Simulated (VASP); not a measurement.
A run of VASP 6.6.1 is set up as follows.

Contents of INCAR:

```
ALGO = Normal
EDIFF = 1E-6
ENCUT = 500
GGA = PE
GGA_COMPAT = F
ISIF = 2
ISMEAR = 0
LASPH = T
LCHARG = F
LREAL = F
LWAVE = F
NBANDS = 26
NELM = 120
PREC = Accurate
SIGMA = 0.1
```

Contents of KPOINTS:

```
k-points
0
Gamma
  4 4 2
```

File POSCAR:

```
ZnSe4
1.0
    3.3748473051     -2.4455528804      0.0042365388
    3.3748473051      2.4455528804      0.0042365388
   -2.4375638353      0.0000000000      7.9158805434
Zn Se
1 4
Direct
    0.9884979581      0.0115020419      0.0000000000
    0.6497625502      0.6740267656      0.5971592687
    0.3259732344      0.3502374498      0.4028407313
    0.5938742896      0.9461080322      0.1681863128
    0.0538919678      0.4061257104      0.8318136872
```

Potentials or basis: VASP PAW PBE potentials, release 64 (Zn, Se).

Launch:

```sh
$ cat potpaw_PBE.64/Zn/POTCAR potpaw_PBE.64/Se/POTCAR > POTCAR
$ mpirun -np 1 vasp_std > vasp.out
```

Q: What does it give for the pressure?

A: 0.0 GPa.

Q: Estimate the largest force.

A: 0.033 eV/Å.

Q: Estimate the band gap on the k mesh.

A: 0.81 eV (least direct gap 1.14 eV).

Stress tensor (GPa, compression positive):
```
 0.10  0.00 -0.03
 0.00 -0.03  0.00
-0.03  0.00  0.07
```

A k mesh can miss the band edges.

The PBE single point behind this (5 atoms in its input) needed 57 s of wall time on one MPI rank of Intel Xeon 8481C. The host was shared with other jobs, which can slow a run.
